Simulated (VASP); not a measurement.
Ag, 1 atom in the cell. Symmetry: Fm-3m, No. 225, cubic system. The conventional cell has a = 4.111 Å, b = 4.111 Å, c = 4.111 Å, α = 90.00°, β = 90.00°, γ = 90.00°. Within 3.8 Å of Ag (site symmetry m-3m) lie 12 Ag at 2.91 Å.  This cell differs from its parent crystal: strained.

| Item | Value |
| --- | --- |
| Program | VASP 6.6.1 |
| Task | single point |
| Functional | PBEsol |
| Potentials or basis | VASP PAW PBE potentials, release 64 (Ag) |
| Cutoff | 500 eV |
| k mesh | 18 × 18 × 18 |
| Occupations | gaussian, width 0.1 eV |
| Spin | no spin polarisation |
| Dipole correction | no |
| Further INCAR settings | ALGO = Normal; EDIFF = 1e-06; NBANDS = 12 |

Potentials or basis: VASP PAW PBE potentials, release 64 (Ag).

Run with:

```bash
$ cat potpaw_PBE.64/Ag/POTCAR > POTCAR
$ mpirun -np 1 vasp_std > vasp.out
```

Hardware: 1 thread of Intel Xeon 8481C, with other jobs on the host.

Question: How long does it take, and how much memory?

Answer: Run time: 20 s on 1 thread of Intel Xeon 8481C, with other jobs on the host, peak memory 0.17 GiB. Counts: scf iterations 11, k points 195.
